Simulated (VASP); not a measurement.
# Si3N4 (I-43d) in VASP: further runs

Si3N4 is run at these levels: r2SCAN; tasks: single point.

Everything below comes from runs of VASP 6.6.1. Logs are shortened: lines on timing, memory, paths and dates and some standing lists are left out, and cuts for length are marked.

**1. The cell of the first run**

It takes space group I-43d (No. 220, cubic). Conventional cell: a = 6.442 Å, b = 6.442 Å, c = 6.442 Å, α = 90.00°, β = 90.00°, γ = 90.00°. Si (site symmetry -4) has 4 N at 1.74 Å within 2.3 Å. Within 2.3 Å of N (site symmetry 3) lie 3 Si at 1.74 Å.

**2. Single point, r2SCAN**

POSCAR reads:

```
Si3N4
1.0
   -3.2209928867      3.2209928867      3.2209928867
    3.2209928867     -3.2209928867      3.2209928867
    3.2209928867      3.2209928867     -3.2209928867
Si N
6 8
Direct
    0.3750000000      0.2500000000      0.6250000000
    0.6250000000      0.3750000000      0.2500000000
    0.8750000000      0.1250000000      0.7500000000
    0.2500000000      0.6250000000      0.3750000000
    0.7500000000      0.8750000000      0.1250000000
    0.1250000000      0.7500000000      0.8750000000
    0.5000000000      0.0000000000      0.0623708567
    0.5623708567      0.5000000000      0.0000000000
    0.9376291433      0.9376291433      0.9376291433
    0.0000000000      0.5623708567      0.5000000000
    0.4376291433      0.4376291433      0.4376291433
    0.0000000000      0.0623708567      0.5000000000
    0.5000000000      0.0000000000      0.5623708567
    0.0623708567      0.5000000000      0.0000000000
```

INCAR.step1 reads:

```
PREC     = Accurate       # precision mode
ENCUT    = 520            # plane-wave cutoff, eV
ISMEAR   = 0              # smearing method
SIGMA    = 0.1            # smearing width, eV
LREAL    = F              # projectors in reciprocal space
LASPH    = T              # aspherical terms in the spheres
NELM     = 60             # most SCF steps
NBANDS   = 45             # bands
GGA      = PE             # functional
ALGO     = Normal         # electronic algorithm
EDIFF    = 1E-4           # SCF threshold, eV
LWAVE    = T              # write WAVECAR
LCHARG   = F              # write CHGCAR
```

INCAR.step2 reads:

```
PREC     = Accurate       # precision mode
ENCUT    = 520            # plane-wave cutoff, eV
EDIFF    = 1E-7           # SCF threshold, eV
ISMEAR   = 0              # smearing method
SIGMA    = 0.1            # smearing width, eV
LREAL    = F              # projectors in reciprocal space
LASPH    = T              # aspherical terms in the spheres
NELM     = 60             # most SCF steps
ALGO     = Normal         # electronic algorithm
ISIF     = 2              # what is computed and relaxed
LWAVE    = F              # write WAVECAR
LCHARG   = F              # write CHGCAR
METAGGA  = R2SCAN         # meta-GGA
LMIXTAU  = T            
NBANDS   = 45             # bands
ISTART   = 1
```

KPOINTS reads:

```
Automatic mesh
0
Gamma
  4 4 4
```

Potentials or basis: VASP PAW PBE potentials, release 64 (Si, N).

Run with:

```bash
> cat potpaw_PBE.64/Si/POTCAR potpaw_PBE.64/N/POTCAR > POTCAR
> cp INCAR.step1 INCAR
> mpirun -np 1 vasp_std > vasp.out
> cp INCAR.step2 INCAR
> mpirun -np 1 vasp_std > vasp.out
```

OUTCAR:

```text
PREC = Accurate
   ENCUT = 520
   EDIFF = 1E-7
   ISMEAR = 0
   LREAL = F
   LASPH = T
   NELM = 60
   ISIF = 2
   METAGGA = R2SCAN
   ISTART = 1

 ion  position               nearest neighbor table
   1  0.375  0.250  0.625-   8 1.74  11 1.74  12 1.74  13 1.74   4 3.01   5 3.01   2 3.01   2 3.01
                             3 3.01   4 3.01   3 3.01   5 3.01
   2  0.625  0.375  0.250-   7 1.74   8 1.74  10 1.74  11 1.74   6 3.01   4 3.01   6 3.01   1 3.01
                             4 3.01   1 3.01   5 3.01   5 3.01
   3  0.875  0.125  0.750-   9 1.74  12 1.74  13 1.74  14 1.74   4 3.01   6 3.01   4 3.01   1 3.01
                             5 3.01   5 3.01   1 3.01   6 3.01
   4  0.250  0.625  0.375-  10 1.74  11 1.74  14 1.74  13 1.74   3 3.01   1 3.01   1 3.01   2 3.01
                             6 3.01   6 3.01   3 3.01   2 3.01
   5  0.750  0.875  0.125-   7 1.74   8 1.74   9 1.74  12 1.74   6 3.01   1 3.01   3 3.01   2 3.01
                             3 3.01   2 3.01   1 3.01   6 3.01
   6  0.125  0.750  0.875-   9 1.74  10 1.74  14 1.74   7 1.74   2 3.01   5 3.01   3 3.01   4 3.01
                             5 3.01   4 3.01   3 3.01   2 3.01
   7  0.500  0.000  0.062-   2 1.74   5 1.74   6 1.74
   8  0.562  0.500  0.000-   1 1.74   2 1.74   5 1.74
   9  0.938  0.938  0.938-   3 1.74   5 1.74   6 1.74
  10  0.000  0.562  0.500-   2 1.74   4 1.74   6 1.74
  11  0.438  0.438  0.438-   1 1.74   2 1.74   4 1.74
  12  0.000  0.062  0.500-   1 1.74   3 1.74   5 1.74
  13  0.500  0.000  0.562-   1 1.74   3 1.74   4 1.74
  14  0.062  0.500  0.000-   3 1.74   4 1.74   6 1.74

  LATTYP: Found a body centered cubic cell.
 ALAT       =     6.4419857734

  Lattice vectors:

 A1 = (  -3.2209928867,   3.2209928867,   3.2209928867)
 A2 = (   3.2209928867,  -3.2209928867,   3.2209928867)
 A3 = (   3.2209928867,   3.2209928867,  -3.2209928867)

Analysis of symmetry for initial positions (statically):
=====================================================================
 Subroutine PRICEL returns:
 Original cell was already a primitive cell.

 Routine SETGRP: Setting up the symmetry group for a
 body centered cubic supercell.

 Subroutine GETGRP returns: Found 24 space group operations
 (whereof  3 operations were pure point group operations)
 out of a pool of 48 trial point group operations.

The static configuration has the point symmetry C_3 .
 The point group associated with its full space group is T_d .

Analysis of symmetry for dynamics (positions and initial velocities):
=====================================================================
 Subroutine PRICEL returns:
 Original cell was already a primitive cell.

 Routine SETGRP: Setting up the symmetry group for a
 body centered cubic supercell.

 Subroutine GETGRP returns: Found 24 space group operations
 (whereof  3 operations were pure point group operations)
 out of a pool of 48 trial point group operations.

The dynamic configuration has the point symmetry C_3 .
 The point group associated with its full space group is T_d .

 Subroutine INISYM returns: Found 24 space group operations
 (whereof  3 operations are pure point group operations),
 and found     1 'primitive' translations

----------------------------------------------------------------------------------------

                                     Primitive cell

  volume of cell :     133.6686

  direct lattice vectors                    reciprocal lattice vectors
    -3.220992887  3.220992887  3.220992887     0.000000000  0.155231637  0.155231637
     3.220992887 -3.220992887  3.220992887     0.155231637  0.000000000  0.155231637
     3.220992887  3.220992887 -3.220992887     0.155231637  0.155231637  0.000000000

  length of vectors
     5.578923331  5.578923331  5.578923331     0.219530687  0.219530687  0.219530687

  position of ions in fractional coordinates (direct lattice)
     0.375000000  0.250000000  0.625000000
     0.625000000  0.375000000  0.250000000
     0.875000000  0.125000000  0.750000000
     0.250000000  0.625000000  0.375000000
[... 44 lines left out ...]
     AMIX     =   0.40;   BMIX     =  1.00
     AMIX_MAG =   1.60;   BMIX_MAG =  1.00
  volume/ion in A,a.u.               =       9.55        64.43
  Fermi-wavevector in a.u.,A,eV,Ry     =   1.280732  2.420233 22.317302  1.640275
  Thomas-Fermi vector in A             =   2.413143
   LORBIT       =      0    0 simple, 1 ext, 2 COOP (PROOUT), +10 PAW based schemes
   METAGGA = R2SCAN    functional components
   LHFCALC =     F    Hartree Fock is set to
   AEXX    =    0.0000 exact exchange contribution
   IVDW    =     0    specifies the selected vdW correction
   LEPSILON=     F    determine dielectric tensor
   LRPA    =     F    only Hartree local field effects (RPA)
 non-spin polarized calculation
 Gauss-broadening in eV      SIGMA  =   0.10
  energy-cutoff  :      520.00
  volume of cell :      133.67
 maximum number of plane-waves:      3624
 NGX is ok and might be reduce to    42

 number of electron      64.0000006 magnetization

 Free energy of the ion-electron system (eV)
  ---------------------------------------------------
  ext. energy  EPLUGINS =         0.00000000
  ---------------------------------------------------
  free energy    TOTEN  =      -142.76993220 eV

  energy without entropy =     -142.76993220  energy(sigma->0) =     -142.76993220

 E-fermi :   8.1488     XC(G=0): -12.0065

 val. band max:        7.6237988865   @ k =   0.5000   0.0000   0.0000
 cond. band min:      12.3852290876   @ k =  -0.2500   0.2500   0.2500
 fundamental gap:      4.7614302010
 Fermi energy:         8.1487914620

 k-point     1 :       0.0000    0.0000    0.0000
  band No.  band energies     occupation
      1     -11.5290      2.00000
      2      -8.5906      2.00000
      3      -8.5906      2.00000
      4      -8.5906      2.00000
      5      -8.0985      2.00000
      6      -8.0985      2.00000
[... 365 lines left out ...]
     43      17.1810      0.00000
     44      17.1810      0.00000
 [bands above 44 left out]

------------------------ aborting loop because EDIFF is reached ----------------------------------------

  FORCE on cell =-STRESS in cart. coord.  units (eV):
  Direction    XX          YY          ZZ          XY          YZ          ZX
  --------------------------------------------------------------------------------------
  -------------------------------------------------------------------------------------
  Total       -0.0596227     -0.0596227     -0.0596227      0.0000000     -0.0000000      0.0000000
  in kB       -0.7146489     -0.7146489     -0.7146489      0.0000000     -0.0000000      0.0000000
  external PRESSURE =      -0.7146489 kB  Pullay stress =       0.0000000 kB

 VOLUME and BASIS-vectors are now :
 -----------------------------------------------------------------------------
  energy-cutoff  :      520.00
  volume of cell :      133.67
      direct lattice vectors                 reciprocal lattice vectors
    -3.220992887  3.220992887  3.220992887     0.000000000  0.155231637  0.155231637
     3.220992887 -3.220992887  3.220992887     0.155231637  0.000000000  0.155231637
     3.220992887  3.220992887 -3.220992887     0.155231637  0.155231637  0.000000000

 POSITION                                       TOTAL-FORCE (eV/Angst)
 -----------------------------------------------------------------------------------
      1.61050      2.41574      0.00000         0.000000     -0.000000     -0.000000
     -0.00000      1.61050      2.41574         0.000000     -0.000000     -0.000000
      0.00000      4.83149      0.80525         0.000000     -0.000000     -0.000000
      2.41574     -0.00000      1.61050         0.000000     -0.000000     -0.000000
      0.80525      0.00000      4.83149         0.000000     -0.000000     -0.000000
      4.83149      0.80525      0.00000         0.000000     -0.000000     -0.000000
     -1.40960      1.81139      1.40960         0.003477      0.003477     -0.003477
     -0.20090      0.20090      3.42189        -0.003477      0.003477      0.003477
      3.02010      3.02010      3.02010        -0.003477     -0.003477     -0.003477
      3.42189     -0.20090      0.20090         0.003477     -0.003477      0.003477
      1.40960      1.40960      1.40960        -0.003477     -0.003477     -0.003477
      1.81139      1.40960     -1.40960         0.003477     -0.003477      0.003477
      0.20090      3.42189     -0.20090         0.003477      0.003477     -0.003477
      1.40960     -1.40960      1.81139        -0.003477      0.003477      0.003477
 -----------------------------------------------------------------------------------
    total drift:                                0.000005      0.000005      0.000005

  FREE ENERGIE OF THE ION-ELECTRON SYSTEM (eV)
  ---------------------------------------------------
  free  energy   TOTEN  =      -142.7699322013 eV

  energy  without entropy=     -142.7699322013  energy(sigma->0) =     -142.76993220
```

Run time: 1.7 min. Hardware: 1 thread of Intel Xeon 6975P-C (Granite Rapids), shared host; peak memory 0.28 GiB.

What came out:

| Property | Result |
| --- | --- |
| Free energy | -142.7699 eV |
| Pressure | -0.1 GPa |
| Largest force | 0.006 eV/Å |
| Band gap on the k mesh | 4.76 eV (least direct gap 4.97 eV) |

Forces on the atoms (eV/Å):
```
Si   0.000  0.000  0.000
Si   0.000  0.000  0.000
Si   0.000  0.000  0.000
Si   0.000  0.000  0.000
Si   0.000  0.000  0.000
Si   0.000  0.000  0.000
N    0.003  0.003 -0.003
N   -0.003  0.003  0.003
N   -0.003 -0.003 -0.003
N    0.003 -0.003  0.003
N   -0.003 -0.003 -0.003
N    0.003 -0.003  0.003
N    0.003  0.003 -0.003
N   -0.003  0.003  0.003
```

Levels at points of the mesh, in eV from the valence-band top:
```tsv
k point	band 30	band 31	band 32	band 33	band 34	band 35
(0.00, 0.00, 0.00)	-0.14	-0.14	-0.06	5.29	5.29	5.42
(0.50, 0.00, 0.00)	-1.30	0.00	0.00	5.66	5.66	6.78
(0.50, 0.50, 0.50)	-1.97	-1.23	-1.23	6.13	6.13	6.13
```

Caveat: the PAW data sets were made with another functional, which shifts forces and pressure a little. A k mesh can miss the band edges.

**3. Single point, r2SCAN**

This run uses another cell than the first one, of 9.76 Å³/atom.

POSCAR reads:

```
Si3N4
1.0
   -3.2441470000      3.2441470000      3.2441470000
    3.2441470000     -3.2441470000      3.2441470000
    3.2441470000      3.2441470000     -3.2441470000
Si N
6 8
Direct
    0.3750000000      0.2500000000      0.6250000000
    0.6250000000      0.3750000000      0.2500000000
    0.8750000000      0.1250000000      0.7500000000
    0.2500000000      0.6250000000      0.3750000000
    0.7500000000      0.8750000000      0.1250000000
    0.1250000000      0.7500000000      0.8750000000
    0.5000000000      0.0000000000      0.0627500000
    0.5627500000      0.5000000000      0.0000000000
    0.9372500000      0.9372500000      0.9372500000
    0.0000000000      0.5627500000      0.5000000000
    0.4372500000      0.4372500000      0.4372500000
    0.0000000000      0.0627500000      0.5000000000
    0.5000000000      0.0000000000      0.5627500000
    0.0627500000      0.5000000000      0.0000000000
```

INCAR.step1 reads:

```
SYSTEM = Si3N4
PREC = Accurate
ENCUT = 520
ISMEAR = 0
SIGMA = 0.1
LREAL = .FALSE.
LASPH = .TRUE.
NELM = 60
NBANDS = 45
GGA = PE
ALGO = Normal
EDIFF = 1E-4
LWAVE = .TRUE.
LCHARG = .FALSE.
```

INCAR.step2 reads:

```
SYSTEM = Si3N4
PREC = Accurate
ENCUT = 520
EDIFF = 1E-6
ISMEAR = 0
SIGMA = 0.1
LREAL = .FALSE.
LASPH = .TRUE.
NELM = 60
ALGO = Normal
ISIF = 2
LWAVE = .FALSE.
LCHARG = .FALSE.
METAGGA = R2SCAN
LMIXTAU = .TRUE.
NBANDS = 45
ISTART = 1
```

KPOINTS reads:

```
Automatic mesh
0
G
  4 4 4
  0 0 0
```

Potentials or basis: VASP PAW PBE potentials, release 64 (Si, N).

Run with:

```bash
> cat potpaw_PBE.64/Si/POTCAR potpaw_PBE.64/N/POTCAR > POTCAR
> cp INCAR.step1 INCAR
> mpirun -np 1 vasp_std > vasp.out
> cp INCAR.step2 INCAR
> mpirun -np 1 vasp_std > vasp.out
```

Wall time 1.7 min (1 thread of Intel Xeon 6975P-C (Granite Rapids), shared host); peak memory 0.28 GiB.

Results (log left out):

- Free energy: -142.7200 eV
- Pressure: -5.9 GPa
- Largest force: 0.046 eV/Å
- Band gap on the k mesh: 4.71 eV (least direct gap 4.88 eV)

Forces on the atoms (eV/Å):
```
Si   0.000  0.000  0.000
Si   0.000  0.000  0.000
Si   0.000  0.000  0.000
Si   0.000  0.000  0.000
Si   0.000  0.000  0.000
Si   0.000  0.000  0.000
N    0.026  0.026 -0.026
N   -0.026  0.026  0.026
N   -0.026 -0.026 -0.026
N    0.026 -0.026  0.026
N   -0.026 -0.026 -0.026
N    0.026 -0.026  0.026
N    0.026  0.026 -0.026
N   -0.026  0.026  0.026
```

Levels at points of the mesh, in eV from the valence-band top:
```tsv
k point	band 28	band 29	band 30	band 31	band 32	band 33	band 34	band 35	band 36	band 37
(0.00, 0.00, 0.00)	-1.94	-0.14	-0.14	-0.14	-0.06	5.25	5.25	5.28	5.28	5.28
(0.50, 0.00, 0.00)	-1.99	-1.27	-1.27	0.00	0.00	5.60	5.60	6.59	6.59	7.00
(0.50, 0.50, 0.50)	-1.92	-1.92	-1.92	-1.20	-1.20	6.05	6.05	6.05	6.05	6.05
```

Caveat: the cell stands under tension; the PAW data sets were made with another functional, which shifts forces and pressure a little. A k mesh can miss the band edges.

**4. Single point, r2SCAN**

POSCAR reads:

```
Si3N4
1.0
   -3.2212030856      3.2212030856      3.2212030856
    3.2212030856     -3.2212030856      3.2212030856
    3.2212030856      3.2212030856     -3.2212030856
Si N
6 8
Direct
    0.3750000000      0.2500000000      0.6250000000
    0.6250000000      0.3750000000      0.2500000000
    0.8750000000      0.1250000000      0.7500000000
    0.2500000000      0.6250000000      0.3750000000
    0.7500000000      0.8750000000      0.1250000000
    0.1250000000      0.7500000000      0.8750000000
    0.5000000000      0.0000000000      0.0624314706
    0.5624314706      0.5000000000      0.0000000000
    0.9375685294      0.9375685294      0.9375685294
    0.0000000000      0.5624314706      0.5000000000
    0.4375685294      0.4375685294      0.4375685294
    0.0000000000      0.0624314706      0.5000000000
    0.5000000000      0.0000000000      0.5624314706
    0.0624314706      0.5000000000      0.0000000000
```

INCAR.step1 reads:

```
PREC     = Accurate       # precision mode
ENCUT    = 520            # plane-wave cutoff, eV
ISMEAR   = 0              # smearing method
SIGMA    = 0.02           # smearing width, eV
LREAL    = F              # projectors in reciprocal space
LASPH    = T              # aspherical terms in the spheres
NELM     = 100            # most SCF steps
NBANDS   = 45             # bands
GGA      = PE             # functional
ALGO     = Normal         # electronic algorithm
EDIFF    = 1E-4           # SCF threshold, eV
LWAVE    = T              # write WAVECAR
LCHARG   = F              # write CHGCAR
```

INCAR.step2 reads:

```
PREC     = Accurate       # precision mode
ENCUT    = 520            # plane-wave cutoff, eV
EDIFF    = 1E-6           # SCF threshold, eV
ISMEAR   = 0              # smearing method
SIGMA    = 0.02           # smearing width, eV
LREAL    = F              # projectors in reciprocal space
LASPH    = T              # aspherical terms in the spheres
NELM     = 100            # most SCF steps
ALGO     = Normal         # electronic algorithm
ISIF     = 2              # what is computed and relaxed
LWAVE    = F              # write WAVECAR
LCHARG   = F              # write CHGCAR
METAGGA  = R2SCAN         # meta-GGA
LMIXTAU  = T            
NBANDS   = 45             # bands
ISTART   = 1
```

KPOINTS reads:

```
regular mesh
0
Gamma
  6 6 6
```

Run with:

```bash
> cat potpaw_PBE.64/Si/POTCAR potpaw_PBE.64/N/POTCAR > POTCAR
> cp INCAR.step1 INCAR
> mpirun -np 1 vasp_std > vasp.out
> cp INCAR.step2 INCAR
> mpirun -np 1 vasp_std > vasp.out
```

Wall time 3.3 min (1 thread of Intel Xeon 6975P-C (Granite Rapids), shared host); peak memory 0.3 GiB.

The run converged. Its results:

| Quantity | Value |
| --- | --- |
| Free energy | -142.7696 eV |
| Pressure | -0.1 GPa |
| Largest force | 0.004 eV/Å |
| Band gap on the k mesh | 4.75 eV (least direct gap 4.93 eV) |

Forces in eV/Å, atoms in the order of the input:
```
Si   0.000  0.000  0.000
Si   0.000  0.000  0.000
Si   0.000  0.000  0.000
Si   0.000  0.000  0.000
Si   0.000  0.000  0.000
Si   0.000  0.000  0.000
N    0.003  0.003 -0.003
N   -0.003  0.003  0.003
N   -0.003 -0.003 -0.003
N    0.003 -0.003  0.003
N   -0.003 -0.003 -0.003
N    0.003 -0.003  0.003
N    0.003  0.003 -0.003
N   -0.003  0.003  0.003
```

Levels at points of the mesh, in eV from the valence-band top:
```tsv
k point	band 29	band 30	band 31	band 32	band 33	band 34	band 35	band 36
(0.00, 0.00, 0.00)	-0.16	-0.16	-0.16	-0.08	5.27	5.27	5.40	5.40
(0.50, 0.00, 0.00)	-1.32	-1.32	-0.02	-0.02	5.65	5.65	6.76	6.76
(0.50, 0.50, 0.50)	-1.98	-1.98	-1.25	-1.25	6.11	6.11	6.11	6.11
```

Caveat: the PAW data sets were made with another functional, which shifts forces and pressure a little.

**5. Overview**

```csv
cell,k mesh,smearing,gap on the mesh (eV),pressure (GPa),largest force (eV/Å)
"a = 5.579 Å, angles 109.5°, 14 atoms, atomic positions A",4 × 4 × 4,gaussian 0.1 eV,4.76,-0.1,0.01
"a = 5.619 Å, angles 109.5°, 14 atoms, atomic positions B",4 × 4 × 4,gaussian 0.1 eV,4.71,-5.9,0.05
"a = 5.579 Å, angles 109.5°, 14 atoms, atomic positions A",6 × 6 × 6,gaussian 0.02 eV,4.75,-0.1,-
```

Alike in all rows: task single point; level r2SCAN; potentials or basis VASP PAW PBE potentials, release 64 (Si, N); no spin polarisation; cutoff (eV) 520.

Caveats: the PAW data sets were made with another functional, which shifts forces and pressure a little; the cell stands under tension (at least some runs).

Absolute energies hang on the potentials; compare differences alone.
